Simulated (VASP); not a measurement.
# Fe (I4/mmm) in VASP: further runs, part 2 of 2

VASP 6.6.1. Earlier steps stand in the parts before.

## 3. Relaxation of cell and atoms, PBEsol

INCAR

```
  ALGO = Normal
  EDIFF = 1E-7
  EDIFFG = -0.04
  ENCUT = 600
  GGA = PS
  IBRION = 2
  ISIF = 3
  ISMEAR = 0
  LASPH = T
  LCHARG = F
  LREAL = F
  LWAVE = F
  NELM = 100
  NSW = 90
  PREC = Accurate
  SIGMA = 0.1
```

KPOINTS

```
k-points
0
Gamma
  10 10 10
```

POSCAR

```
Fe
1.0
   -1.2253268225      1.2253268225      3.6270946917
    1.2253268225     -1.2253268225      3.6270946917
    1.2253268225      1.2253268225     -3.6270946917
Fe
2
Direct
    0.8518367000      0.8518367000      0.0000000000
    0.1481633000      0.1481633000      0.0000000000
```

Potentials or basis: VASP PAW PBE potentials, release 64 (Fe).

Started as:

```bash
$ cat potpaw_PBE.64/Fe/POTCAR > POTCAR
$ mpirun -np 1 vasp_std > vasp.out
```

OUTCAR:

```text
EDIFF = 1E-7
   EDIFFG = -0.04
   ENCUT = 600
   GGA = PS
   IBRION = 2
   ISIF = 3
   ISMEAR = 0
   LASPH = T
   LREAL = F
   NELM = 100
   NSW = 90
   PREC = Accurate

 ion  position               nearest neighbor table
   1  0.852  0.852  0.000-   2 2.15   2 2.28   2 2.28   2 2.28   2 2.28
   2  0.148  0.148  0.000-   1 2.15   1 2.28   1 2.28   1 2.28   1 2.28

  LATTYP: Found a body centered tetragonal cell.
 ALAT       =     2.4506536450
 C/A-ratio  =     2.9601038883

  Lattice vectors:

 A1 = (  -1.2253268225,   1.2253268225,   3.6270946917)
 A2 = (   1.2253268225,  -1.2253268225,   3.6270946917)
 A3 = (   1.2253268225,   1.2253268225,  -3.6270946917)

Analysis of symmetry for initial positions (statically):
=====================================================================
 Subroutine PRICEL returns:
 Original cell was already a primitive cell.

 Routine SETGRP: Setting up the symmetry group for a
 body centered tetragonal supercell.

 Subroutine GETGRP returns: Found 16 space group operations
 (whereof 16 operations were pure point group operations)
 out of a pool of 16 trial point group operations.

The static configuration has the point symmetry D_4h.

Analysis of symmetry for dynamics (positions and initial velocities):
=====================================================================
 Subroutine PRICEL returns:
 Original cell was already a primitive cell.

[... 232 lines left out ...]
  ext. energy  EPLUGINS =         0.00000000
  ---------------------------------------------------
  free energy    TOTEN  =       -17.00136958 eV

  energy without entropy =      -16.99038821  energy(sigma->0) =      -16.99587889

 E-fermi :   6.0451     XC(G=0): -13.4574

 val. band max:        6.0404790887   @ k =   0.4000   0.3000   0.1000
 cond. band min:       6.0495793025   @ k =   0.4000   0.2000   0.1000
 fundamental gap:      0.0091002139
 Fermi energy:         6.0451475106

 k-point     1 :       0.0000    0.0000    0.0000
  band No.  band energies     occupation
      1      -2.3945      2.00000
      2       1.9650      2.00000
      3       2.2340      2.00000
      4       4.0081      2.00000
      5       4.1019      2.00000
      6       5.1802      2.00000
      7       5.1802      2.00000
      8       5.8731      1.98503
      9       5.9516      1.81412
     10       5.9516      1.81412
     11       7.1608      0.00000
     12       9.4257      0.00000
[... 331 lines left out ...]
 k-point    24 :       0.4000    0.3000   -0.0000
  band No.  band energies     occupation
      1       2.0307      2.00000
      2       2.2325      2.00000
      3       2.4473      2.00000
      4       2.7822      2.00000
      5       4.1287      2.00000
      6       4.8337      2.00000
      7       5.1243      2.00000
      8       6.0836      0.58704
      9       7.0423      0.00000
     10       7.2956      0.00000
     11       9.3750      0.00000
     12      12.2198      0.00000

 [... further k-points ...]

------------------------ aborting loop because EDIFF is reached ----------------------------------------

  FORCE on cell =-STRESS in cart. coord.  units (eV):
  Direction    XX          YY          ZZ          XY          YZ          ZX
  --------------------------------------------------------------------------------------
  -------------------------------------------------------------------------------------
  Total        0.0511532      0.0511532     -0.0172891      0.0000000      0.0000000      0.0000000
  in kB        3.7766540      3.7766540     -1.2764540      0.0000000      0.0000000      0.0000000
  external PRESSURE =       2.0922846 kB  Pullay stress =       0.0000000 kB
[... 17 lines left out ...]
  FREE ENERGIE OF THE ION-ELECTRON SYSTEM (eV)
  ---------------------------------------------------
  free  energy   TOTEN  =       -17.0013695806 eV

  energy  without entropy=      -16.9903882080  energy(sigma->0) =      -16.99587889

 reached required accuracy - stopping structural energy minimisation
```

OSZICAR:

```text
N       E                     dE             d eps       ncg     rms          rms(c)
DAV:   1     0.910618829836E+02    0.91062E+02   -0.81385E+03  2448   0.194E+03
DAV:   2    -0.156849307214E+02   -0.10675E+03   -0.97871E+02  2484   0.312E+02
DAV:   3    -0.197672460938E+02   -0.40823E+01   -0.35607E+01  2920   0.804E+01
[... 23 lines left out ...]
DAV:   4    -0.170013704469E+02    0.67524E-04   -0.42661E-05  2568   0.715E-02    0.121E-02
DAV:   5    -0.170013689437E+02    0.15032E-05   -0.64027E-06  2744   0.391E-02    0.254E-03
DAV:   6    -0.170013692897E+02   -0.34600E-06   -0.26801E-07  2280   0.967E-03    0.143E-03
DAV:   7    -0.170013695896E+02   -0.29994E-06   -0.19565E-08  1272   0.242E-03    0.797E-05
DAV:   8    -0.170013695806E+02    0.90306E-08   -0.31102E-09  1252   0.996E-04
   3 F= -.17001370E+02 E0= -.16995879E+02  d E =-.355020E-03
```

CONTCAR:

```text
Fe
   1.00000000000000
    -1.2246422748207804    1.2246422748207804    3.6174131248504122
     1.2246422748207804   -1.2246422748207804    3.6174131248504122
     1.2246422748207804    1.2246422748207804   -3.6174131248504122
  Fe
     2
Direct
     0.8518831843483714    0.8518831843483714    0.0000000000000000
     0.1481168156516287    0.1481168156516287    0.0000000000000000

  0.00000000E+00  0.00000000E+00  0.00000000E+00
  0.00000000E+00  0.00000000E+00  0.00000000E+00
```

It took 43 s on 1 thread of Intel Xeon 6975P-C (Granite Rapids), shared host; peak memory 0.19 GiB.

Results:

| Quantity | Value |
| --- | --- |
| Free energy | -17.0014 eV |
| Relaxed volume | 10.85 Å³/atom |
| Relaxed cell | a = 4.011 Å, b = 4.011 Å, c = 4.011 Å, α = 144.44°, β = 144.44°, γ = 51.17° |
| Space group after relaxing (to 0.05 Å) | I4/mmm (No. 139) |
| Energy gained by relaxing | 0.2 meV/atom |
| Ionic steps | 3 |
| Pressure after relaxing | 0.2 GPa |
| Largest force after relaxing | 0.015 eV/Å |
| Band gap on the k mesh | zero (band 8 reaches 7.30 eV, above the bottom of band 9 at 5.18 eV) |

Forces on the atoms (eV/Å):
```
Fe   0.000  0.000  0.015
Fe   0.000  0.000 -0.015
```

Stress tensor (GPa, compression positive):
```
 0.38  0.00  0.00
 0.00  0.38  0.00
 0.00  0.00 -0.13
```

The path:
| step | energy change (eV) | largest force (eV/Å) | pressure (GPa) | volume (Å³) |
| --- | --- | --- | --- | --- |
| 1 | 0.0000 | 0.0151 | -0.83 | 21.78 |
| 2 | 0.0001 | 0.0151 | 1.39 | 21.61 |
| 3 | -0.0004 | 0.0154 | 0.21 | 21.70 |

Final structure:
```
CELL_PARAMETERS angstrom
-1.22464 1.22464 3.61741
1.22464 -1.22464 3.61741
1.22464 1.22464 -3.61741
ATOMIC_POSITIONS crystal
Fe 0.85188 0.85188 0.00000
Fe 0.14812 0.14812 0.00000
```

Caveat: the k points lie up to 0.36 Å⁻¹ apart in the final cell; the PAW data sets were made with another functional, which shifts forces and pressure a little; the run has no spin polarisation. Spin polarisation is off, so any magnetic state and its effect on volume and gap are missing.

## 4. Single point, PBEsol, collinear spin, ferromagnetic start

This run uses another cell than the first one: it holds 1 atom, not 2.

INCAR

```
SYSTEM = Fe
  ALGO = Normal
  EDIFF = 1E-6
  ENCUT = 520
  GGA = PS
  ISIF = 2
  ISMEAR = 0
  ISPIN = 2
  LASPH = .TRUE.
  LCHARG = .FALSE.
  LMAXMIX = 4
  LORBIT = 11
  LREAL = .FALSE.
  LWAVE = .FALSE.
  MAGMOM = 2.88
  NBANDS = 14
  NELM = 150
  PREC = Accurate
  SIGMA = 0.1
```

KPOINTS

```
k-points
0
G
  10 10 10
  0 0 0
```

POSCAR

```
Fe
1.0
   -1.1863041842      1.1863041842      1.9707886725
    1.1863041842     -1.1863041842      1.9707886725
    1.1863041842      1.1863041842     -1.9707886725
Fe
1
Direct
    0.0000000000      0.0000000000      0.0000000000
```

Started as:

```bash
$ cat potpaw_PBE.64/Fe/POTCAR > POTCAR
$ mpirun -np 1 vasp_std > vasp.out
```

It took 20 s on 1 thread of Intel Xeon 6975P-C, shared host; peak memory 0.15 GiB.

It converged, with:

```yaml
Free_energy: -8.7858 eV
Pressure: 0.1 GPa
Net_moment: 2.24 μB per cell
Site_moments: Fe +2.22 μB
Valence_electrons_inside_the_program's_atomic_spheres: Fe 7.34
```

Stress tensor (GPa, compression positive):
```
-0.29  0.00  0.00
 0.00 -0.29  0.00
 0.00  0.00  0.83
```

Levels at points of the mesh, in eV from the Fermi level:
Spin up:
| k point | band 2 | band 3 | band 4 | band 5 | band 6 | band 7 | band 8 | band 9 |
| --- | --- | --- | --- | --- | --- | --- | --- | --- |
| (0.00, 0.00, 0.00) | -3.03 | -1.95 | -1.95 | -1.89 | -0.74 | 22.95 | 25.01 | 28.17 |
| (0.50, 0.00, 0.00) | -2.98 | -2.08 | -0.44 | -0.06 | 0.05 | 6.98 | 18.88 | 24.77 |
| (0.50, 0.50, 0.00) | -4.53 | -0.48 | -0.39 | 0.79 | 4.05 | 11.49 | 13.72 | 14.21 |
| (0.50, 0.50, 0.50) | -4.38 | -0.32 | -0.04 | -0.04 | 0.42 | 7.61 | 17.61 | 17.61 |
Spin down:
| k point | band 1 | band 2 | band 3 | band 4 | band 5 | band 6 |
| --- | --- | --- | --- | --- | --- | --- |
| (0.00, 0.00, 0.00) | -8.46 | -1.40 | 0.31 | 0.31 | 0.37 | 2.10 |
| (0.50, 0.00, 0.00) | -3.84 | -1.09 | 0.19 | 0.42 | 2.15 | 2.39 |
| (0.50, 0.50, 0.00) | -3.64 | -2.76 | 1.99 | 2.14 | 2.77 | 4.40 |
| (0.50, 0.50, 0.50) | -3.89 | -2.95 | 0.72 | 2.49 | 2.49 | 2.58 |

Caveat: the k points lie up to 0.37 Å⁻¹ apart; the PAW data sets were made with another functional, which shifts forces and pressure a little.

## 5. Overview

| task | spin | cell | cutoff (eV) | gap on the mesh (eV) | pressure (GPa) | largest force (eV/Å) |
| --- | --- | --- | --- | --- | --- | --- |
| single point | off | a = 4.018 Å, angles 144.5, 144.5, 51.1°, 2 atoms | 520 | none | -0.7 | 0.03 |
| relaxation of cell and atoms | off | relaxed from a = 4.020 Å, angles 144.5, 144.5, 51.1°, 2 atoms | 600 | none | 0.2 | 0.02 |
| single point | collinear, ferromagnetic start | a = 2.588 Å, angles 125.4, 125.4, 80.8°, 1 atom | 520 | none | 0.1 | - |

Alike in all rows: level PBEsol; potentials or basis VASP PAW PBE potentials, release 64 (Fe); k mesh 10 × 10 × 10; smearing gaussian 0.1 eV.

Caveats: all runs use coarse meshes; the PAW data sets were made with another functional, which shifts forces and pressure a little.

Absolute energies hang on the potentials; compare differences alone.
